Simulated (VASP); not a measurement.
# Pd (Fm-3m) in VASP: single point with PBEsol

Aim: the single point of Pd with PBEsol.

Program: VASP 6.6.1. These are calculated values, not measurements. Logs are shortened: lines on timing, memory, paths and dates and some standing lists are left out, and cuts for length are marked.

## (1) The cell of the first run

It takes space group Fm-3m (No. 225, cubic). The conventional cell has a = 3.869 Å, b = 3.869 Å, c = 3.869 Å, α = 90.00°, β = 90.00°, γ = 90.00°. Pd (site symmetry m-3m) has 12 Pd at 2.74 Å within 3.6 Å.

## (2) Single point, PBEsol (14.48 Å³/atom)

INCAR reads:

```
PREC = Accurate
ENCUT = 500
EDIFF = 1E-6
ISMEAR = 0
SIGMA = 0.05
LREAL = F
LASPH = T
NELM = 120
ALGO = Normal
ISIF = 2
LWAVE = F
LCHARG = F
GGA = PS
NBANDS = 11
GGA_COMPAT = F
```

KPOINTS reads:

```
Automatic mesh
0
Gamma
  18 18 18
```

POSCAR reads:

```
Pd
1.0
    0.0000000000      1.9345254421      1.9345254421
    1.9345254421      0.0000000000      1.9345254421
    1.9345254421      1.9345254421      0.0000000000
Pd
1
Direct
    0.0000000000      0.0000000000      0.0000000000
```

Potentials or basis: VASP PAW PBE potentials, release 64 (Pd).

On the command line:

```
> cat potpaw_PBE.64/Pd/POTCAR > POTCAR
> mpirun -np 1 vasp_std > vasp.out
```

OUTCAR:

```text
PREC = Accurate
   ENCUT = 500
   EDIFF = 1E-6
   ISMEAR = 0
   LREAL = F
   LASPH = T
   NELM = 120
   ISIF = 2
   GGA = PS

 ion  position               nearest neighbor table
   1  0.000  0.000  0.000-

  LATTYP: Found a face centered cubic cell.
 ALAT       =     3.8690508842

  Lattice vectors:

 A1 = (   0.0000000000,   1.9345254421,   1.9345254421)
 A2 = (   1.9345254421,   0.0000000000,   1.9345254421)
 A3 = (   1.9345254421,   1.9345254421,   0.0000000000)

Analysis of symmetry for initial positions (statically):
=====================================================================
 Subroutine PRICEL returns:
 Original cell was already a primitive cell.

 Routine SETGRP: Setting up the symmetry group for a
 face centered cubic supercell.

 Subroutine GETGRP returns: Found 48 space group operations
 (whereof 48 operations were pure point group operations)
 out of a pool of 48 trial point group operations.

The static configuration has the point symmetry O_h .

Analysis of symmetry for dynamics (positions and initial velocities):
=====================================================================
 Subroutine PRICEL returns:
 Original cell was already a primitive cell.

 Routine SETGRP: Setting up the symmetry group for a
 face centered cubic supercell.

 Subroutine GETGRP returns: Found 48 space group operations
 (whereof 48 operations were pure point group operations)
 out of a pool of 48 trial point group operations.

The dynamic configuration has the point symmetry O_h .

 Subroutine INISYM returns: Found 48 space group operations
 (whereof 48 operations are pure point group operations),
 and found     1 'primitive' translations

----------------------------------------------------------------------------------------

                                     Primitive cell

  volume of cell :      14.4795

  direct lattice vectors                    reciprocal lattice vectors
     0.000000000  1.934525442  1.934525442    -0.258461320  0.258461320  0.258461320
     1.934525442  0.000000000  1.934525442     0.258461320 -0.258461320  0.258461320
     1.934525442  1.934525442  0.000000000     0.258461320  0.258461320 -0.258461320

  length of vectors
     2.735832117  2.735832117  2.735832117     0.447668139  0.447668139  0.447668139

  position of ions in fractional coordinates (direct lattice)
[... 80 lines left out ...]
   NSW    =      0    number of steps for IOM
   IBRION =     -1    ionic relax: 0-MD 1-quasi-New 2-CG
   NFREE  =      0    steps in history (QN), initial steepest desc. (CG)
   ISIF   =      2    stress and relaxation
   ISYM   =      2    0-nonsym 1-usesym 2-fastsym
   POTIM  = 0.5000    time-step for ionic-motion
   TEBEG  =    0.0;   TEEND  =   0.0 temperature during run
   PSTRESS=    0.0 pullay stress
   NELECT =      10.0000    total number of electrons
   NUPDOWN=      -1.0000    fix difference up-down
   EMIN   =  10.00;   EMAX   =-10.00  energy-range for DOS
   EFERMI =   0.00;   METHOD = LEGACY
   ISMEAR =     0;   SIGMA  =   0.05  broadening in eV -4-tet -1-fermi 0-gaus
   EFERMI_NEDOS =   21; number of points for ismear=-14 and -15
   IALGO  =     38    algorithm
   IMIX   =      4    mixing-type and parameters
     AMIX     =   0.40;   BMIX     =  1.00
     AMIX_MAG =   1.60;   BMIX_MAG =  1.00
  volume/ion in A,a.u.               =      14.48        97.71
  Fermi-wavevector in a.u.,A,eV,Ry     =   1.447073  2.734571 28.490868  2.094020
  Thomas-Fermi vector in A             =   2.565069
   LORBIT       =      0    0 simple, 1 ext, 2 COOP (PROOUT), +10 PAW based schemes
   GGA     = PS    functional components
   LHFCALC =     F    Hartree Fock is set to
   AEXX    =    0.0000 exact exchange contribution
   IVDW    =     0    specifies the selected vdW correction
   LEPSILON=     F    determine dielectric tensor
   LRPA    =     F    only Hartree local field effects (RPA)
 non-spin polarized calculation
 Gauss-broadening in eV      SIGMA  =   0.05
  energy-cutoff  :      500.00
  volume of cell :       14.48
 maximum number of plane-waves:       380
   NGX =  9   NGY =  9   NGZ =  9

 number of electron      10.0000003 magnetization

 Free energy of the ion-electron system (eV)
  ---------------------------------------------------
  ext. energy  EPLUGINS =         0.00000000
  ---------------------------------------------------
  free energy    TOTEN  =        -5.96479274 eV

  energy without entropy =       -5.96150024  energy(sigma->0) =       -5.96314649

 E-fermi :   9.9349     XC(G=0): -13.4957

 val. band max:        9.9252719908   @ k =   0.5000   0.0556   0.0000
 cond. band min:       9.9367664396   @ k =   0.5000   0.4444   0.0000
 fundamental gap:      0.0114944488
 Fermi energy:         9.9348885616

 k-point     1 :       0.0000    0.0000    0.0000
  band No.  band energies     occupation
      1       2.5513      2.00000
      2       6.9958      2.00000
      3       6.9958      2.00000
      4       6.9958      2.00000
      5       8.6794      2.00000
      6       8.6794      2.00000
      7      27.0702      0.00000
      8      31.9477      0.00000
      9      31.9477      0.00000
     10      31.9477      0.00000
     11      35.9683      0.00000
[... 309 lines left out ...]
 k-point    24 :      -0.2222    0.0556    0.0000
  band No.  band energies     occupation
      1       4.2952      2.00000
      2       6.7517      2.00000
      3       7.3320      2.00000
      4       7.3690      2.00000
      5       8.5486      2.00000
      6       9.0929      2.00000
      7      24.9530      0.00000
      8      28.1844      0.00000
      9      32.2883      0.00000
     10      34.6157      0.00000
     11      35.0555      0.00000

 [... further k-points ...]

------------------------ aborting loop because EDIFF is reached ----------------------------------------

  FORCE on cell =-STRESS in cart. coord.  units (eV):
  Direction    XX          YY          ZZ          XY          YZ          ZX
  --------------------------------------------------------------------------------------
  -------------------------------------------------------------------------------------
  Total        0.0534324      0.0534324      0.0534324     -0.0000000      0.0000000      0.0000000
  in kB        5.9123762      5.9123762      5.9123762     -0.0000000      0.0000000      0.0000000
  external PRESSURE =       5.9123762 kB  Pullay stress =       0.0000000 kB

 VOLUME and BASIS-vectors are now :
 -----------------------------------------------------------------------------
  energy-cutoff  :      500.00
  volume of cell :       14.48
      direct lattice vectors                 reciprocal lattice vectors
     0.000000000  1.934525442  1.934525442    -0.258461320  0.258461320  0.258461320
     1.934525442  0.000000000  1.934525442     0.258461320 -0.258461320  0.258461320
     1.934525442  1.934525442  0.000000000     0.258461320  0.258461320 -0.258461320

 POSITION                                       TOTAL-FORCE (eV/Angst)
 -----------------------------------------------------------------------------------
      0.00000      0.00000      0.00000        -0.000000     -0.000000     -0.000000
 -----------------------------------------------------------------------------------
    total drift:                                0.000000     -0.000000      0.000000

  FREE ENERGIE OF THE ION-ELECTRON SYSTEM (eV)
  ---------------------------------------------------
  free  energy   TOTEN  =        -5.9647927374 eV

  energy  without entropy=       -5.9615002412  energy(sigma->0) =       -5.96314649
```

OSZICAR:

```text
N       E                     dE             d eps       ncg     rms          rms(c)
DAV:   1     0.403522938941E+02    0.40352E+02   -0.50072E+03  4322   0.825E+02
DAV:   2    -0.577793597895E+01   -0.46130E+02   -0.44487E+02  4862   0.179E+02
DAV:   3    -0.635083603127E+01   -0.57290E+00   -0.56988E+00  5154   0.211E+01
DAV:   4    -0.635329987331E+01   -0.24638E-02   -0.24636E-02  5202   0.147E+00
DAV:   5    -0.635332577598E+01   -0.25903E-04   -0.25903E-04  5550   0.136E-01    0.877E+00
DAV:   6    -0.598166924445E+01    0.37166E+00   -0.15069E+00  5298   0.100E+01    0.391E+00
DAV:   7    -0.596966326861E+01    0.12006E-01   -0.43462E-02  5667   0.130E+00    0.201E+00
DAV:   8    -0.596485334528E+01    0.48099E-02   -0.22527E-03  5340   0.472E-01    0.129E-01
DAV:   9    -0.596478788213E+01    0.65463E-04   -0.30171E-04  5673   0.148E-01    0.161E-02
DAV:  10    -0.596479343968E+01   -0.55576E-05   -0.44389E-06  5369   0.187E-02    0.126E-02
DAV:  11    -0.596479273738E+01    0.70230E-06   -0.10208E-07  3659   0.330E-03
   1 F= -.59647927E+01 E0= -.59631465E+01  d E =-.329250E-02
```

Wall time 22 s (1 thread of Intel Xeon 8481C, shared host); peak memory 0.15 GiB.

What came out:

```yaml
Free_energy: -5.9648 eV
Pressure: 0.6 GPa
Band_gap_on_the_k_mesh: zero (bands 5 and 6 overlap by 1.64 eV)
```

Caveat: the PAW data sets were made with another functional, which shifts forces and pressure a little.
